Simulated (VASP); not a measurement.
Crystal: TlBr.

```
Tl Br
1.0
     3.94619    0.00000    0.00000
     0.00000    3.94619    0.00000
     0.00000    0.00000    3.94619
Tl Br
1 1
Cartesian
  0.0000 0.0000 0.0000
  1.9731 1.9731 1.9731
```

Base run:

| Item | Value |
| --- | --- |
| Program | VASP 6.6.1 |
| Functional | PBE |
| Potentials or basis | VASP PAW PBE potentials, release 64 (Tl_d, Br) |
| Cutoff | 500 eV |
| k mesh | 4 × 4 × 4 |
| Occupations | gaussian, width 0.01 eV |
| Spin | no spin polarisation |

Its results: band gap on the k mesh 1.78 eV; pressure 2.0 GPa.

Task: The run is repeated on the same cell with these changes: functional from PBE to r2SCAN; cutoff from 500 eV to 550 eV. What comes out?

Result: Band gap on the k mesh 2.23 eV; pressure 1.1 GPa.

Caveats: spin-orbit coupling is left out, which moves the levels of the heavy elements; the PAW data sets were made with another functional, which shifts forces and pressure a little (at least some runs).

A k mesh can miss the band edges.

Wall times with 2 atoms in the input: PBE single point, 18 s; r2SCAN single point, 82 s. They ran on one MPI rank of Intel Xeon 8259CL. Launch command: `mpirun -np 1 vasp_std > vasp.out`. This isn't a like-for-like benchmark. The hosts were shared with other jobs, which can slow a run.
